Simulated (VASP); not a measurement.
# Hf7SiO15 (a cell with a defect) in VASP: notebook

The runs below take Hf7SiO15 (a cell with a defect) through single point, with PBE.

All numbers are computed with VASP 6.6.1; they aren't measurements. Logs are shortened: lines on timing, memory, paths and dates and some standing lists are left out, and cuts for length are marked.

## (1) The cell of the first run

The cell holds a defect, 23 atoms: a = 7.328 Å, b = 7.328 Å, c = 7.328 Å, α = 121.07°, β = 121.07°, γ = 88.16°.

## (2) Single point, PBE

INCAR reads:

```
SYSTEM = Hf7SiO15
PREC = Accurate
ENCUT = 520
EDIFF = 1E-6
ISMEAR = -1
SIGMA = 0.01
LREAL = .False.
LASPH = .True.
NELM = 120
ALGO = Normal
ISIF = 2
LWAVE = .False.
LCHARG = .False.
GGA = PE
NELECT = 162.0
NBANDS = 99
GGA_COMPAT = .False.
```

KPOINTS reads:

```
Automatic mesh
0
Gamma
  1 1 1
  0.25 0.25 0.25
```

POSCAR reads:

```
Hf7SiO15
1.0
   -3.6047748000      3.6047748000      5.2647067900
    3.6047748000     -3.6047748000      5.2647067900
    3.6047748000      3.6047748000     -5.2647067900
Hf Si O
7 1 15
Direct
    0.0085808587      0.0170087083      0.5016284235
   -0.0502130206      0.4893475921     -0.0473903391
    0.4896555865     -0.0168046229     -0.0013490441
    0.0123972463      0.0013143071     -0.0020291143
    0.0056279315      0.5100067348      0.4993995741
    0.4956606786     -0.0400396376      0.4865158289
    0.4935219429      0.5008285020     -0.0067936283
    0.4564710017      0.5480874045      0.5466362281
    0.1181090108      0.3596468455      0.7649253152
    0.1165902066      0.8429685923      0.2651182260
    0.5843542087      0.8247187385      0.7349077673
    0.4368120589      0.1590218901      0.7924126079
    0.4763097615      0.6117732862      0.2965457093
    0.8670958785      0.1592671953      0.2392071760
    0.9262246469      0.6550604122      0.7607981503
    0.1920415819      0.4007224404      0.2864649131
    0.1285884376      0.9013254751      0.7278188363
    0.6104981270      0.4236705061      0.6822003139
    0.6654434866      0.8797617291      0.2534660418
    0.3514897978      0.0438325760      0.2102841487
    0.3519870182      0.6249080894      0.7596566088
    0.8392093835      0.1299369208      0.7721898466
    0.8337429203      0.5377119449      0.1907492252
```

Potentials or basis: VASP PAW PBE potentials, release 64 (Hf_pv, Si, O).

Run with:

```console
> cat potpaw_PBE.64/Hf_pv/POTCAR potpaw_PBE.64/Si/POTCAR potpaw_PBE.64/O/POTCAR > POTCAR
> mpirun -np 1 vasp_std > vasp.out
```

OUTCAR:

```text
SYSTEM = Hf7SiO15
   PREC = Accurate
   ENCUT = 520
   EDIFF = 1E-6
   ISMEAR = -1
   LREAL = .False.
   LASPH = .True.
   NELM = 120
   ISIF = 2
   GGA = PE
   NELECT = 162.0

 ion  position               nearest neighbor table
   1  0.009  0.017  0.502-  17 2.03  19 2.05   9 2.05  10 2.08  14 2.41  12 2.55  22 2.63  23 2.86
                             7 3.55   2 3.56   3 3.57   5 3.62   6 3.63   4 3.65   3 3.66   4 3.68
   2  0.950  0.489  0.953-  18 2.09   9 2.15  10 2.15  23 2.18  22 2.19  15 2.23  16 2.58   8 3.50
                             7 3.50   1 3.56   4 3.61   5 3.63   6 3.64   1 3.69   5 3.73   6 3.74
   3  0.490  0.983  0.999-  20 2.12  21 2.14  11 2.14  19 2.15  17 2.18  14 2.30  12 2.34   8 3.08
                             4 3.49   5 3.51   7 3.51   1 3.57   6 3.64   1 3.66   6 3.69   7 3.82
   4  0.012  0.001  0.998-  20 2.06  15 2.07  22 2.15  14 2.31  17 2.32  16 2.40  10 2.55  11 2.58
                             3 3.49   5 3.54   6 3.57   2 3.61   1 3.65   6 3.66   5 3.67   1 3.68
   5  0.006  0.510  0.499-  15 2.04  23 2.06  21 2.07  14 2.09  17 2.34  16 2.40   9 2.49   8 3.15
                             3 3.51   4 3.54   7 3.57   1 3.62   2 3.63   7 3.64   4 3.67   1 3.71
   6  0.496  0.960  0.487-  22 2.08  13 2.15  20 2.15  12 2.22  10 2.27  11 2.31  19 2.43  18 2.87
                             8 3.31   7 3.43   4 3.57   1 3.63   2 3.64   3 3.64   4 3.66   3 3.69
   7  0.494  0.501  0.993-  13 2.01  12 2.06  23 2.07  21 2.13   9 2.25  19 2.28  18 2.63   8 3.34
                             6 3.43   2 3.50   3 3.51   1 3.55   5 3.57   5 3.64   1 3.78   6 3.79
   8  0.456  0.548  0.547-  16 1.66  11 1.67  18 1.67  21 1.91  13 2.18   3 3.08   5 3.15   6 3.31
                             7 3.34   2 3.50
   9  0.118  0.360  0.765-   1 2.05   2 2.15   7 2.25   5 2.49
  10  0.117  0.843  0.265-   1 2.08   2 2.15   6 2.27   4 2.55
  11  0.584  0.825  0.735-   8 1.67   3 2.14   6 2.31   4 2.58
  12  0.437  0.159  0.792-   7 2.06   6 2.22   3 2.34   1 2.55
  13  0.476  0.612  0.297-   7 2.01   6 2.15   8 2.18
  14  0.867  0.159  0.239-   5 2.09   3 2.30   4 2.31   1 2.41
  15  0.926  0.655  0.761-   5 2.04   4 2.07   2 2.23
  16  0.192  0.401  0.286-   8 1.66   4 2.40   5 2.40   2 2.58
  17  0.129  0.901  0.728-   1 2.03   3 2.18   4 2.32   5 2.34
  18  0.610  0.424  0.682-   8 1.67   2 2.09   7 2.63   6 2.87
  19  0.665  0.880  0.253-   1 2.05   3 2.15   7 2.28   6 2.43
  20  0.351  0.044  0.210-   4 2.06   3 2.12   6 2.15
  21  0.352  0.625  0.760-   8 1.91   5 2.07   7 2.13   3 2.14
  22  0.839  0.130  0.772-   6 2.08   4 2.15   2 2.19   1 2.63
  23  0.834  0.538  0.191-   5 2.06   7 2.07   2 2.18   1 2.86

  LATTYP: Found a body centered tetragonal cell.
 ALAT       =     7.2095496000
 C/A-ratio  =     1.4604814675

  Lattice vectors:

 A1 = (  -3.6047748000,   3.6047748000,   5.2647067900)
 A2 = (   3.6047748000,  -3.6047748000,   5.2647067900)
 A3 = (   3.6047748000,   3.6047748000,  -5.2647067900)

Analysis of symmetry for initial positions (statically):
=====================================================================
 Subroutine PRICEL returns:
 Original cell was already a primitive cell.

 Routine SETGRP: Setting up the symmetry group for a
 body centered tetragonal supercell.

 Subroutine GETGRP returns: Found  1 space group operations
 (whereof  1 operations were pure point group operations)
 out of a pool of 16 trial point group operations.

The static configuration has the point symmetry C_1 .

Analysis of symmetry for dynamics (positions and initial velocities):
=====================================================================
 Subroutine PRICEL returns:
 Original cell was already a primitive cell.

 Routine SETGRP: Setting up the symmetry group for a
 body centered tetragonal supercell.

 Subroutine GETGRP returns: Found  1 space group operations
 (whereof  1 operations were pure point group operations)
 out of a pool of 16 trial point group operations.

The dynamic configuration has the point symmetry C_1 .

 Subroutine INISYM returns: Found  1 space group operations
 (whereof  1 operations are pure point group operations),
 and found     1 'primitive' translations

----------------------------------------------------------------------------------------

                                     Primitive cell

  volume of cell :     273.6469

  direct lattice vectors                    reciprocal lattice vectors
    -3.604774800  3.604774800  5.264706790     0.000000000  0.138704920  0.094972051
     3.604774800 -3.604774800  5.264706790     0.138704920  0.000000000  0.094972051
     3.604774800  3.604774800 -5.264706790     0.138704920  0.138704920  0.000000000

  length of vectors
     7.328433687  7.328433687  7.328433687     0.168103377  0.168103377  0.196158379

  position of ions in fractional coordinates (direct lattice)
     0.008580859  0.017008708  0.501628424
     0.949786979  0.489347592  0.952609661
     0.489655586  0.983195377  0.998650956
     0.012397246  0.001314307  0.997970886
     0.005627932  0.510006735  0.499399574
     0.495660679  0.959960362  0.486515829
[... 15 lines left out ...]
     0.839209383  0.129936921  0.772189847
     0.833742920  0.537711945  0.190749225

  ion indices of the primitive-cell ions
   primitive index   ion index
                 1           1
                 2           2
                 3           3
                 4           4
                 5           5
                 6           6
[... 15 lines left out ...]
                22          22
                23          23

----------------------------------------------------------------------------------------

 KPOINTS: Automatic mesh

Automatic generation of k-mesh.
 Grid dimensions read from file:
 generate k-points for:    1    1    1

 Generating k-lattice:

  Cartesian coordinates                     Fractional coordinates (reciprocal lattice)
     0.000000000  0.138704920  0.094972051     1.000000000 -0.000000000  0.000000000
     0.138704920  0.000000000  0.094972051    -0.000000000  1.000000000  0.000000000
     0.138704920  0.138704920  0.000000000     0.000000000  0.000000000  1.000000000

  Length of vectors
     0.168103377  0.168103377  0.196158379

  Shift w.r.t. Gamma in fractional coordinates (k-lattice)
     0.250000000  0.250000000  0.250000000

 Subroutine IBZKPT returns following result:
 ===========================================

 Found      1 irreducible k-points:

 Following reciprocal coordinates:
            Coordinates               Weight
  0.250000  0.250000  0.250000      2.000000
   k-points           NKPTS =      1   k-points in BZ     NKDIM =      1   number of bands    NBANDS=     99
   number of dos      NEDOS =    301   number of ions     NIONS =     23
   total plane-waves  NPLWV = 175616
   dimension x,y,z NGX =    56 NGY =   56 NGZ =   56
   dimension x,y,z NGXF=   112 NGYF=  112 NGZF=  112
   ions per type =               7   1  15
   NGX,Y,Z   is equivalent  to a cutoff of  12.70, 12.70, 12.70 a.u.
   NGXF,Y,Z  is equivalent  to a cutoff of  25.41, 25.41, 25.41 a.u.
 SYSTEM =  Hf7SiO15
   PREC   = accura    normal or accurate (medium, high low for compatibility)
   ISTART =      0    job   : 0-new  1-cont  2-samecut
   ICHARG =      2    charge: 1-file 2-atom 10-const
   ISPIN  =      1    spin polarized calculation?
   LNONCOLLINEAR =      F non collinear calculations
   LSORBIT =      F    spin-orbit coupling
   LASPH  =      T    aspherical Exc in radial PAW
   ENCUT  =  520.0 eV  38.22 Ry    6.18 a.u.  13.63 13.63 13.63*2*pi/ulx,y,z
   NELM   =    120;   NELMIN=  2; NELMDL= -5     # of ELM steps
   EDIFF  = 0.1E-05   stopping-criterion for ELM
   LREAL  =      F    real-space projection
   EDIFFG = 0.1E-04   stopping-criterion for IOM
   NSW    =      0    number of steps for IOM
   IBRION =     -1    ionic relax: 0-MD 1-quasi-New 2-CG
   NFREE  =      0    steps in history (QN), initial steepest desc. (CG)
   ISIF   =      2    stress and relaxation
   ISYM   =      2    0-nonsym 1-usesym 2-fastsym
   POTIM  = 0.5000    time-step for ionic-motion
   TEBEG  =    0.0;   TEEND  =   0.0 temperature during run
   PSTRESS=    0.0 pullay stress
   NELECT =     162.0000    total number of electrons
   NUPDOWN=      -1.0000    fix difference up-down
   EMIN   =  10.00;   EMAX   =-10.00  energy-range for DOS
   EFERMI =   0.00;   METHOD = LEGACY
   ISMEAR =    -1;   SIGMA  =   0.01  broadening in eV -4-tet -1-fermi 0-gaus
   EFERMI_NEDOS =   21; number of points for ismear=-14 and -15
   IALGO  =     38    algorithm
   IMIX   =      4    mixing-type and parameters
     AMIX     =   0.40;   BMIX     =  1.00
     AMIX_MAG =   1.60;   BMIX_MAG =  1.00
  volume/ion in A,a.u.               =      11.90        80.29
  Fermi-wavevector in a.u.,A,eV,Ry     =   1.374621  2.597657 25.709341  1.889583
  Thomas-Fermi vector in A             =   2.500031
   LORBIT       =      0    0 simple, 1 ext, 2 COOP (PROOUT), +10 PAW based schemes
   GGA     = PE    functional components
   LHFCALC =     F    Hartree Fock is set to
   AEXX    =    0.0000 exact exchange contribution
   IVDW    =     0    specifies the selected vdW correction
   LEPSILON=     F    determine dielectric tensor
   LRPA    =     F    only Hartree local field effects (RPA)
 non-spin polarized calculation
  energy-cutoff  :      520.00
  volume of cell :      273.65
 maximum number of plane-waves:      7352
 NGX is ok and might be reduce to    54
   NGX = 27   NGY = 27   NGZ = 27

 number of electron     162.0000004 magnetization

 Free energy of the ion-electron system (eV)
  ---------------------------------------------------
  ext. energy  EPLUGINS =         0.00000000
  ---------------------------------------------------
  free energy    TOTEN  =      -236.26451172 eV

  energy without entropy =     -236.26451172  energy(sigma->0) =     -236.26451172

 E-fermi :   3.2293     XC(G=0): -11.1113

 val. band max:        2.8742380675   @ k =   0.2500   0.2500   0.2500
 cond. band min:       7.1523789348   @ k =   0.2500   0.2500   0.2500
 fundamental gap:      4.2781408673
 Fermi energy:         3.2292900887

 k-point     1 :       0.2500    0.2500    0.2500
  band No.  band energies     occupation
      1     -26.7373      2.00000
      2     -26.5768      2.00000
      3     -26.5538      2.00000
      4     -26.5325      2.00000
      5     -26.5021      2.00000
      6     -26.4905      2.00000
[... 85 lines left out ...]
     92       8.7312      0.00000
     93       8.8268      0.00000
 [bands above 93 left out]

------------------------ aborting loop because EDIFF is reached ----------------------------------------

  FORCE on cell =-STRESS in cart. coord.  units (eV):
  Direction    XX          YY          ZZ          XY          YZ          ZX
  --------------------------------------------------------------------------------------
  -------------------------------------------------------------------------------------
  Total      -29.0421281    -34.9011155    -30.3057942     -0.4417516      6.5277816      4.1640100
  in kB     -170.0390079   -204.3428441   -177.4376574     -2.5864155     38.2195652     24.3798983
  external PRESSURE =    -183.9398365 kB  Pullay stress =       0.0000000 kB

 VOLUME and BASIS-vectors are now :
 -----------------------------------------------------------------------------
  energy-cutoff  :      520.00
  volume of cell :      273.65
      direct lattice vectors                 reciprocal lattice vectors
    -3.604774800  3.604774800  5.264706790     0.000000000  0.138704920  0.094972051
     3.604774800 -3.604774800  5.264706790     0.138704920  0.000000000  0.094972051
     3.604774800  3.604774800 -5.264706790     0.138704920  0.138704920  0.000000000

 POSITION                                       TOTAL-FORCE (eV/Angst)
 -----------------------------------------------------------------------------------
      1.83864      1.77788     -2.50621         0.003680      0.029730     -0.037966
      1.77416      5.09372      2.56141         0.000173     -0.087684     -0.040150
      5.37901      1.82081      2.49652        -0.143353     -0.008989     -0.136117
      3.55751      3.63741     -5.18184        -0.106764      0.018141      0.047097
      3.61839     -0.01795      0.08547         0.033589      0.051694      0.058688
      3.42748      0.08008      5.10205        -0.004939      0.044487      0.002857
[... 15 lines left out ...]
      0.22680      5.34034      1.03692         0.010090     -0.025079     -0.029548
     -0.37952      1.75473      6.21607        -0.009698     -0.016402     -0.024022
 -----------------------------------------------------------------------------------
    total drift:                               -0.000068      0.000527      0.000732

  FREE ENERGIE OF THE ION-ELECTRON SYSTEM (eV)
  ---------------------------------------------------
  free  energy   TOTEN  =      -236.2645117187 eV

  energy  without entropy=     -236.2645117187  energy(sigma->0) =     -236.26451172
```

Wall time 87 s (1 thread of Intel Xeon (Emerald Rapids), shared host); peak memory 0.43 GiB.

Results:

* Free energy: -236.2645 eV
* Largest force: 0.202 eV/Å

Forces on the atoms (eV/Å):
```
Hf   0.004  0.030 -0.038
Hf   0.000 -0.088 -0.040
Hf  -0.143 -0.009 -0.136
Hf  -0.107  0.018  0.047
Hf   0.034  0.052  0.059
Hf  -0.005  0.044  0.003
Hf   0.010 -0.003  0.015
Si   0.008  0.007  0.028
O   -0.022  0.005 -0.029
O    0.010  0.001 -0.030
O    0.164 -0.034  0.074
O    0.038 -0.019  0.031
O   -0.012 -0.060  0.108
O    0.043  0.020  0.016
O    0.000  0.041  0.067
O   -0.033 -0.119 -0.117
O   -0.002 -0.006  0.044
O   -0.012  0.202  0.000
O   -0.005 -0.009  0.034
O   -0.054 -0.026 -0.022
O    0.085 -0.006 -0.059
O    0.010 -0.025 -0.030
O   -0.010 -0.016 -0.024
```

Caveat: the k points lie up to 1.06 Å⁻¹ apart, too coarse for converged energies, forces and pressures; the cell carries a net charge on a neutralising background, which shifts energy and pressure; the cell is charged against a uniform background, so pressure and absolute levels hang on convention; spin-orbit coupling is left out, which moves the levels of the heavy elements.

(Continued in part 2 of 2.)
